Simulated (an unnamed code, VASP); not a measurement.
# Two plane-wave programs on B24HN23

```
B H N
1.0
    -3.83091    2.21178   -4.22685
     3.83091   -2.21178   -4.22685
    -3.83091   -6.63533    4.22685
B H N
24 1 23
Direct
  0.64460 0.31237 0.00024
  0.17166 0.83857 0.00025
  0.83359 0.00692 0.83533
  0.33848 0.49966 0.83318
  0.00331 0.66964 0.66554
  0.50140 0.16997 0.66950
  0.16866 0.33607 0.49997
  0.66893 0.83633 0.50049
  0.33800 0.00433 0.33492
  0.83213 0.50071 0.33094
  0.50555 0.66673 0.16730
  0.99847 0.17184 0.16511
  0.58613 0.91273 0.00024
  0.09703 0.43179 0.00023
  0.76405 0.59786 0.83276
  0.24640 0.08426 0.83219
  0.91905 0.25478 0.66819
  0.42043 0.75188 0.66689
  0.08520 0.91941 0.49888
  0.58657 0.42077 0.50158
  0.25108 0.58683 0.33228
  0.75376 0.08521 0.33357
  0.41443 0.25231 0.16827
  0.93156 0.76529 0.16767
  0.77662 0.44589 0.00026
  0.35493 0.02205 0.00023
  0.01776 0.19748 0.83640
  0.52893 0.68522 0.83551
  0.18840 0.85454 0.66542
  0.69316 0.36018 0.67278
  0.35618 0.52323 0.49981
  0.85661 0.02367 0.50066
  0.52321 0.18936 0.33505
  0.02064 0.68766 0.32771
  0.69364 0.84996 0.16497
  0.18160 0.36133 0.16406
  0.76733 0.09647 0.00023
  0.27911 0.60952 0.00023
  0.94279 0.77867 0.83204
  0.42839 0.26510 0.83085
  0.10677 0.44063 0.66696
  0.60578 0.94031 0.66728
  0.27324 0.10693 0.50042
  0.77306 0.60676 0.50004
  0.44004 0.77390 0.33350
  0.93871 0.27327 0.33318
  0.59776 0.43448 0.16961
  0.11100 0.94689 0.16842
```

Alike in both runs: task single point; functional PBE; k mesh 2 × 2 × 2; occupations gaussian, width 0.05 eV; collinear spin.

|  | VASP | unnamed code |
| --- | --- | --- |
| version | VASP 6.6.1 | unnamed code |
| potentials or method | VASP PAW PBE potentials, release 64 (B, H, N) | scalar-relativistic, plane waves, PAW |
| plane-wave cutoff (eV) | 520 | 420 |
| valence electrons in the cell | 188 | 188 |

```tsv
	VASP	unnamed code	unnamed code less VASP
gap on the k mesh at the Fermi level (eV)	2.11	2.11	+0.003
rms of the force components (eV/Å)	0.007	0.005	-0.0019
net moment per atom (μB)	0.00	0.00	0.000
```

Atom by atom the forces differ by 0.004 eV/Å (rms over components). The functional is the same, so the differences come from potentials, cutoffs and numerics. The unnamed code's warnings: seeded moment not kept.

The k mesh is coarse, so the values compare programs but aren't converged.

Run times:

|  | VASP | unnamed code |
| --- | --- | --- |
| wall time | not given | 172 s |
| run on | 4 cores (one MPI rank each) | 4 threads |
| processor | Intel Xeon Platinum 8559C (Emerald Rapids) | Arm Neoverse V1 |
| launch command | `mpirun -np 4 vasp_std > vasp.out` | `dft run input.yaml --threads 4 --pin off --max-ram 10240MiB --backend cpu --events-out ev --progress --plain --runs-dir out` |

Each run was timed once on a host shared with other jobs, which can slow it. A time includes anything else that the run computed. The unnamed code was a development build.
